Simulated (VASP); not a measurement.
# Re (P6_3/mmc) in VASP: further runs

The runs below take Re through single point, with PBE.

Everything below comes from runs of VASP 6.6.1. Logs are shortened: lines on timing, memory, paths and dates and some standing lists are left out, and cuts for length are marked.

## (1) The cell of the first run

It takes space group P6_3/mmc (No. 194, hexagonal). Conventional cell: a = 2.775 Å, b = 2.775 Å, c = 4.305 Å, α = 90.00°, β = 90.00°, γ = 120.00°. Re (site symmetry -6m2) has 12 Re at 2.68 to 2.77 Å within 3.5 Å.

## (2) Single point, PBE

INCAR reads:

```
  PREC = Accurate
  ENCUT = 520
  EDIFF = 1E-6
  ISMEAR = 0
  SIGMA = 0.15
  LREAL = F
  LASPH = T
  NELM = 80
  ALGO = Normal
  ISIF = 2
  LWAVE = F
  LCHARG = F
  GGA = PE
  NBANDS = 14
```

KPOINTS reads:

```
regular mesh
0
Gamma
  18 18 10
```

POSCAR reads:

```
Re
1.0
    2.7748241524      0.0000000000      0.0000000000
   -1.3874120762      2.4030682070      0.0000000000
    0.0000000000      0.0000000000      4.3049000000
Re
2
Direct
    0.3333333333      0.6666666667      0.2500000000
    0.6666666667      0.3333333333      0.7500000000
```

Potentials or basis: VASP PAW PBE potentials, release 64 (Re).

Run with:

```
$ cat potpaw_PBE.64/Re/POTCAR > POTCAR
$ mpirun -np 1 vasp_std > vasp.out
```

OUTCAR:

```text
PREC = Accurate
   ENCUT = 520
   EDIFF = 1E-6
   ISMEAR = 0
   LREAL = F
   LASPH = T
   NELM = 80
   ISIF = 2
   GGA = PE

 ion  position               nearest neighbor table
   1  0.333  0.667  0.250-   2 2.68   2 2.68   2 2.68   2 2.68   2 2.68   2 2.68
   2  0.667  0.333  0.750-   1 2.68   1 2.68   1 2.68   1 2.68   1 2.68   1 2.68

  LATTYP: Found a hexagonal cell.
 ALAT       =     2.7748241524
 C/A-ratio  =     1.5514136261

  Lattice vectors:

 A1 = (   2.7748241524,   0.0000000000,   0.0000000000)
 A2 = (  -1.3874120762,   2.4030682070,   0.0000000000)
 A3 = (   0.0000000000,   0.0000000000,   4.3049000000)

Analysis of symmetry for initial positions (statically):
=====================================================================
 Subroutine PRICEL returns:
 Original cell was already a primitive cell.

 Routine SETGRP: Setting up the symmetry group for a
 hexagonal supercell.

 Subroutine GETGRP returns: Found 24 space group operations
 (whereof 12 operations were pure point group operations)
 out of a pool of 24 trial point group operations.

The static configuration has the point symmetry D_3d.
 The point group associated with its full space group is D_6h.

Analysis of symmetry for dynamics (positions and initial velocities):
=====================================================================
 Subroutine PRICEL returns:
 Original cell was already a primitive cell.

 Routine SETGRP: Setting up the symmetry group for a
 hexagonal supercell.

 Subroutine GETGRP returns: Found 24 space group operations
 (whereof 12 operations were pure point group operations)
 out of a pool of 24 trial point group operations.

The dynamic configuration has the point symmetry D_3d.
 The point group associated with its full space group is D_6h.

 Subroutine INISYM returns: Found 24 space group operations
 (whereof 12 operations are pure point group operations),
 and found     1 'primitive' translations

----------------------------------------------------------------------------------------

                                     Primitive cell

  volume of cell :      28.7055

  direct lattice vectors                    reciprocal lattice vectors
     2.774824152  0.000000000  0.000000000     0.360383197  0.208067336  0.000000000
    -1.387412076  2.403068207  0.000000000     0.000000000  0.416134672  0.000000000
     0.000000000  0.000000000  4.304900000     0.000000000  0.000000000  0.232293433

  length of vectors
     2.774824152  2.774824152  4.304900000     0.416134672  0.416134672  0.232293433

  position of ions in fractional coordinates (direct lattice)
     0.333333333  0.666666667  0.250000000
     0.666666667  0.333333333  0.750000000

  ion indices of the primitive-cell ions
   primitive index   ion index
                 1           1
                 2           2

----------------------------------------------------------------------------------------

 KPOINTS: regular mesh

Automatic generation of k-mesh.
 Grid dimensions read from file:
 generate k-points for:   18   18   10

 Generating k-lattice:

  Cartesian coordinates                     Fractional coordinates (reciprocal lattice)
     0.020021289  0.011559296  0.000000000     0.055555556  0.000000000  0.000000000
     0.000000000  0.023118593  0.000000000     0.000000000  0.055555556  0.000000000
     0.000000000  0.000000000  0.023229343     0.000000000  0.000000000  0.100000000

  Length of vectors
     0.023118593  0.023118593  0.023229343

  Shift w.r.t. Gamma in fractional coordinates (k-lattice)
     0.000000000  0.000000000  0.000000000

 Subroutine IBZKPT returns following result:
 ===========================================

 Found    222 irreducible k-points:

 Following reciprocal coordinates:
            Coordinates               Weight
  0.000000  0.000000  0.000000      1.000000
  0.055556 -0.000000  0.000000      6.000000
  0.111111 -0.000000  0.000000      6.000000
  0.166667 -0.000000  0.000000      6.000000
  0.222222 -0.000000  0.000000      6.000000
  0.277778 -0.000000  0.000000      6.000000
[... 16 lines left out ...]
  0.333333  0.111111  0.000000     12.000000
  0.388889  0.111111  0.000000     12.000000
 [... further k-points ...]
   k-points           NKPTS =    222   k-points in BZ     NKDIM =    222   number of bands    NBANDS=     14
   number of dos      NEDOS =    301   number of ions     NIONS =      2
   total plane-waves  NPLWV =  18432
   dimension x,y,z NGX =    24 NGY =   24 NGZ =   32
   dimension x,y,z NGXF=    48 NGYF=   48 NGZF=   64
   ions per type =               2
   NGX,Y,Z   is equivalent  to a cutoff of  14.38, 14.38, 12.36 a.u.
   NGXF,Y,Z  is equivalent  to a cutoff of  28.76, 28.76, 24.72 a.u.
 SYSTEM =  unknown system
   PREC   = accura    normal or accurate (medium, high low for compatibility)
   ISTART =      0    job   : 0-new  1-cont  2-samecut
   ICHARG =      2    charge: 1-file 2-atom 10-const
   ISPIN  =      1    spin polarized calculation?
   LNONCOLLINEAR =      F non collinear calculations
   LSORBIT =      F    spin-orbit coupling
   LASPH  =      T    aspherical Exc in radial PAW
   ENCUT  =  520.0 eV  38.22 Ry    6.18 a.u.   5.16  5.16  8.00*2*pi/ulx,y,z
   NELM   =     80;   NELMIN=  2; NELMDL= -5     # of ELM steps
   EDIFF  = 0.1E-05   stopping-criterion for ELM
   LREAL  =      F    real-space projection
   EDIFFG = 0.1E-04   stopping-criterion for IOM
   NSW    =      0    number of steps for IOM
   IBRION =     -1    ionic relax: 0-MD 1-quasi-New 2-CG
   NFREE  =      0    steps in history (QN), initial steepest desc. (CG)
   ISIF   =      2    stress and relaxation
   ISYM   =      2    0-nonsym 1-usesym 2-fastsym
   POTIM  = 0.5000    time-step for ionic-motion
   TEBEG  =    0.0;   TEEND  =   0.0 temperature during run
   PSTRESS=    0.0 pullay stress
   NELECT =      14.0000    total number of electrons
   NUPDOWN=      -1.0000    fix difference up-down
   EMIN   =  10.00;   EMAX   =-10.00  energy-range for DOS
   EFERMI =   0.00;   METHOD = LEGACY
   ISMEAR =     0;   SIGMA  =   0.15  broadening in eV -4-tet -1-fermi 0-gaus
   EFERMI_NEDOS =   21; number of points for ismear=-14 and -15
   IALGO  =     38    algorithm
   IMIX   =      4    mixing-type and parameters
     AMIX     =   0.40;   BMIX     =  1.00
     AMIX_MAG =   1.60;   BMIX_MAG =  1.00
  volume/ion in A,a.u.               =      14.35        96.86
  Fermi-wavevector in a.u.,A,eV,Ry     =   1.288633  2.435164 22.593500  1.660575
  Thomas-Fermi vector in A             =   2.420575
   LORBIT       =      0    0 simple, 1 ext, 2 COOP (PROOUT), +10 PAW based schemes
   GGA     = PE    functional components
   LHFCALC =     F    Hartree Fock is set to
   AEXX    =    0.0000 exact exchange contribution
   IVDW    =     0    specifies the selected vdW correction
   LEPSILON=     F    determine dielectric tensor
   LRPA    =     F    only Hartree local field effects (RPA)
 non-spin polarized calculation
 Gauss-broadening in eV      SIGMA  =   0.15
  energy-cutoff  :      520.00
  volume of cell :       28.71
 maximum number of plane-waves:       790
 NGX is ok and might be reduce to    24

 number of electron      13.9999999 magnetization

 Free energy of the ion-electron system (eV)
  ---------------------------------------------------
  ext. energy  EPLUGINS =         0.00000000
  ---------------------------------------------------
  free energy    TOTEN  =       -24.75706315 eV

  energy without entropy =      -24.73639293  energy(sigma->0) =      -24.74672804

 E-fermi :   8.1497     XC(G=0): -13.8640

 val. band max:        8.1485853446   @ k =   0.0556  -0.0000   0.1000
 cond. band min:       8.1630339909   @ k =   0.0556  -0.0000   0.1000
 fundamental gap:      0.0144486463
 Fermi energy:         8.1497309947

 k-point     1 :       0.0000    0.0000    0.0000
  band No.  band energies     occupation
      1      -1.8395      2.00000
      2       1.4262      2.00000
      3       6.4626      2.00000
      4       6.4626      2.00000
      5       7.0634      2.00000
      6       7.4581      2.00000
      7       7.4581      2.00000
      8       8.0110      1.80899
      9       8.0110      1.80899
     10       9.3480      0.00000
     11      11.6615      0.00000
     12      11.6615      0.00000
     13      18.9935      0.00000
     14      22.1678      0.00000

 k-point     2 :       0.0556   -0.0000    0.0000
  band No.  band energies     occupation
      1      -1.7128      2.00000
      2       1.5399      2.00000
      3       6.1889      2.00000
      4       6.5774      2.00000
      5       7.2907      2.00000
      6       7.3760      2.00000
      7       7.5654      2.00000
      8       7.8442      1.99603
      9       7.9103      1.97604
     10       8.8564      0.00000
     11      11.7413      0.00000
     12      12.3521      0.00000
     13      19.0091      0.00000
     14      22.4494      0.00000

 k-point     3 :       0.1111   -0.0000    0.0000
  band No.  band energies     occupation
      1      -1.3431      2.00000
      2       1.8589      2.00000
      3       5.7109      2.00000
      4       6.9182      2.00000
      5       7.1263      2.00000
      6       7.1722      2.00000
      7       7.6449      2.00000
      8       7.7131      1.99996
      9       7.8828      1.98816
     10       8.3183      0.11205
     11      11.9446      0.00000
     12      13.6662      0.00000
     13      19.0128      0.00000
     14      23.2338      0.00000
[... 324 lines left out ...]
 k-point    23 :       0.3333    0.1111    0.0000
  band No.  band energies     occupation
      1       2.2341      2.00000
      2       2.6735      2.00000
      3       3.2040      2.00000
      4       5.2785      2.00000
      5       5.8909      2.00000
      6       7.1964      2.00000
      7       7.4277      2.00000
      8      10.7208      0.00000
      9      11.4131      0.00000
     10      12.7340      0.00000
     11      12.7789      0.00000
     12      17.9371      0.00000
     13      18.7651      0.00000
     14      20.4422      0.00000

 k-point    24 :       0.3889    0.1111    0.0000
  band No.  band energies     occupation
      1       2.4155      2.00000
      2       2.5479      2.00000
      3       2.9247      2.00000
      4       5.7105      2.00000
      5       5.8246      2.00000
      6       7.0380      2.00000
      7       7.8060      1.99881
      8      11.5747      0.00000
      9      11.9475      0.00000
     10      12.7793      0.00000
     11      13.7806      0.00000
     12      16.5096      0.00000
     13      18.8329      0.00000
     14      19.3701      0.00000

 [... further k-points ...]

------------------------ aborting loop because EDIFF is reached ----------------------------------------

  FORCE on cell =-STRESS in cart. coord.  units (eV):
  Direction    XX          YY          ZZ          XY          YZ          ZX
  --------------------------------------------------------------------------------------
  -------------------------------------------------------------------------------------
  Total        1.8932521      1.8932521      5.2505081      0.0000000     -0.0000000      0.0000000
  in kB      105.6706567    105.6706567    293.0537517      0.0000000     -0.0000000      0.0000000
  external PRESSURE =     168.1316883 kB  Pullay stress =       0.0000000 kB

 VOLUME and BASIS-vectors are now :
 -----------------------------------------------------------------------------
  energy-cutoff  :      520.00
  volume of cell :       28.71
      direct lattice vectors                 reciprocal lattice vectors
     2.774824152  0.000000000  0.000000000     0.360383197  0.208067336  0.000000000
    -1.387412076  2.403068207  0.000000000     0.000000000  0.416134672  0.000000000
     0.000000000  0.000000000  4.304900000     0.000000000  0.000000000  0.232293433

 POSITION                                       TOTAL-FORCE (eV/Angst)
 -----------------------------------------------------------------------------------
     -0.00000      1.60205      1.07622         0.000000     -0.000000      0.000000
      1.38741      0.80102      3.22867        -0.000000      0.000000      0.000000
 -----------------------------------------------------------------------------------
    total drift:                               -0.000000      0.000000     -0.000000

  FREE ENERGIE OF THE ION-ELECTRON SYSTEM (eV)
  ---------------------------------------------------
  free  energy   TOTEN  =       -24.7570631453 eV

  energy  without entropy=      -24.7363929298  energy(sigma->0) =      -24.74672804
```

Run time: 28 s. Hardware: 1 thread of Intel Xeon 6975P-C (Granite Rapids), shared host; peak memory 0.21 GiB.

Results:

```
Free energy            : -24.7571 eV
Pressure               : 16.8 GPa
Band gap on the k mesh : zero (bands 7 and 8 overlap by 3.50 eV)
```

Levels at points of the mesh, in eV from the Fermi level:
```
           k point  band 4  band 5  band 6  band 7  band 8  band 9  band 10  band 11
(0.00, 0.00, 0.00)   -1.69   -1.09   -0.69   -0.69   -0.14   -0.14     1.20     3.51
(0.50, 0.00, 0.00)   -2.30   -1.86   -1.03   -0.26    3.80    4.48     4.85     6.23
(0.00, 0.00, 0.50)   -2.15   -1.93   -1.93   -1.93   -1.93    2.74     2.74     2.74
(0.50, 0.00, 0.50)   -4.02    0.27    0.27    1.00    1.00    4.20     4.20     5.00
```

Caveat: the stress differs along the axes, from 11 to 29 GPa; spin-orbit coupling is left out, which moves the levels of the heavy elements.

## (3) Single point, PBE

This run uses another cell than the first one, of 14.46 Å³/atom.

INCAR reads:

```
SYSTEM = Re
ALGO     = Normal         ! electronic algorithm
EDIFF    = 1E-7           ! SCF threshold, eV
ENCUT    = 520            ! plane-wave cutoff, eV
GGA      = PE             ! functional
ISIF     = 2              ! what is computed and relaxed
ISMEAR   = 0              ! smearing method
LASPH    = .TRUE.         ! aspherical terms in the spheres
LCHARG   = .TRUE.         ! write CHGCAR
LELF     = .TRUE.         ! ELF
LREAL    = .FALSE.        ! projectors in reciprocal space
LVHAR    = .TRUE.       
LWAVE    = .FALSE.        ! write WAVECAR
NBANDS   = 14             ! bands
NELM     = 60             ! most SCF steps
PREC     = Accurate       ! precision mode
SIGMA    = 0.15           ! smearing width, eV
```

KPOINTS reads:

```
k-points
0
G
  18 18 10
  0 0 0
```

POSCAR reads:

```
Re
1.0
    2.7286000000      0.0000000000      0.0000000000
   -1.3643000000      2.3630369168      0.0000000000
    0.0000000000      0.0000000000      4.4842238099
Re
2
Direct
    0.3333333333      0.6666666667      0.2500000000
    0.6666666667      0.3333333333      0.7500000000
```

Potentials or basis: VASP PAW PBE potentials, release 64 (Re).

Run with:

```
$ cat potpaw_PBE.64/Re/POTCAR > POTCAR
$ mpirun -np 1 vasp_std > vasp.out
```

Run time: 38 s. Hardware: 1 thread of Intel Xeon 6975P-C (Granite Rapids), shared host; peak memory 0.2 GiB.

Results (log left out):

```yaml
Free_energy: -24.8130 eV
Pressure: 13.0 GPa
Band_gap_on_the_k_mesh: zero (bands 7 and 8 overlap by 3.21 eV)
```

Stress tensor (GPa, compression positive):
```
15.90  0.00  0.00
 0.00 15.90  0.00
 0.00  0.00  7.22
```

Levels at points of the mesh, in eV from the Fermi level:
```
           k point  band 4  band 5  band 6  band 7  band 8  band 9  band 10  band 11
(0.00, 0.00, 0.00)   -1.61   -1.61   -0.80   -0.80    0.34    0.34     0.44     3.44
(0.50, 0.00, 0.00)   -1.86   -1.68   -1.55   -0.75    4.22    4.37     4.72     6.23
(0.00, 0.00, 0.50)   -2.56   -1.70   -1.70   -1.70   -1.70    2.59     2.59     2.59
(0.50, 0.00, 0.50)   -4.29    0.46    0.46    0.96    0.96    4.51     4.51     4.86
```

Caveat: the stress differs along the axes, from 7 to 16 GPa; spin-orbit coupling is left out, which moves the levels of the heavy elements.

## (4) Single point, PBE

This run uses another cell than the first one, of 14.51 Å³/atom.

INCAR reads:

```
PREC = Accurate
ENCUT = 520
EDIFF = 1E-7
ISMEAR = 0
SIGMA = 0.15
LREAL = F
LASPH = T
NELM = 100
ALGO = Fast
ISIF = 2
LWAVE = F
LCHARG = F
GGA = PE
NBANDS = 14
```

KPOINTS reads:

```
Automatic mesh
0
Gamma
  18 18 10
```

POSCAR reads:

```
Re
1.0
    2.9136000000      0.0000000000      0.0000000000
   -1.4568000000      2.5232516165      0.0000000000
    0.0000000000      0.0000000000      3.9461000000
Re
2
Direct
    0.3333333333      0.6666666667      0.2500000000
    0.6666666667      0.3333333333      0.7500000000
```

Run with:

```
$ cat potpaw_PBE.64/Re/POTCAR > POTCAR
$ mpirun -np 1 vasp_std > vasp.out
```

It took 40 s on 1 thread of Intel Xeon 6975P-C (Granite Rapids), shared host; peak memory 0.2 GiB.

Results (log left out):

```
Free energy            : -24.1176 eV
Pressure               : 21.7 GPa
Band gap on the k mesh : zero (bands 7 and 8 overlap by 2.97 eV)
```

Stress tensor (GPa, compression positive):
```
 2.50  0.00  0.00
 0.00  2.50  0.00
 0.00  0.00 60.09
```

Levels at points of the mesh, in eV from the Fermi level:
| k point | band 5 | band 6 | band 7 | band 8 | band 9 | band 10 |
| --- | --- | --- | --- | --- | --- | --- |
| (0.00, 0.00, 0.00) | -1.54 | -1.54 | -0.80 | -0.80 | 0.33 | 2.73 |
| (0.50, 0.00, 0.00) | -2.61 | -0.16 | 0.56 | 2.30 | 3.51 | 5.12 |
| (0.00, 0.00, 0.50) | -2.95 | -2.95 | -1.45 | -1.45 | 2.92 | 2.92 |
| (0.50, 0.00, 0.50) | -0.59 | -0.59 | 0.70 | 0.70 | 3.11 | 3.11 |

Caveat: the stress differs along the axes, from 3 to 60 GPa; spin-orbit coupling is left out, which moves the levels of the heavy elements.

## (5) Overview

```csv
cell,gap on the mesh (eV),pressure (GPa)
"a = 2.775, b = 2.775, c = 4.305 Å, angles 90.0, 90.0, 120.0°, 2 atoms",none,16.8
"a = 2.729, b = 2.729, c = 4.484 Å, angles 90.0, 90.0, 120.0°, 2 atoms",none,13.0
"a = 2.914, b = 2.914, c = 3.946 Å, angles 90.0, 90.0, 120.0°, 2 atoms",none,21.7
```

Alike in all rows: task single point; level PBE; potentials or basis VASP PAW PBE potentials, release 64 (Re); no spin polarisation; k mesh 18 × 18 × 10; cutoff (eV) 520; smearing gaussian 0.15 eV.

Caveats: spin-orbit coupling is left out, which moves the levels of the heavy elements; the stress differs along the axes, from 11 to 29 GPa (at least some runs); the stress differs along the axes, from 7 to 16 GPa (at least some runs); the stress differs along the axes, from 3 to 60 GPa (at least some runs).

Total energies depend on the potentials used, so only differences within one code and one set of settings carry meaning.
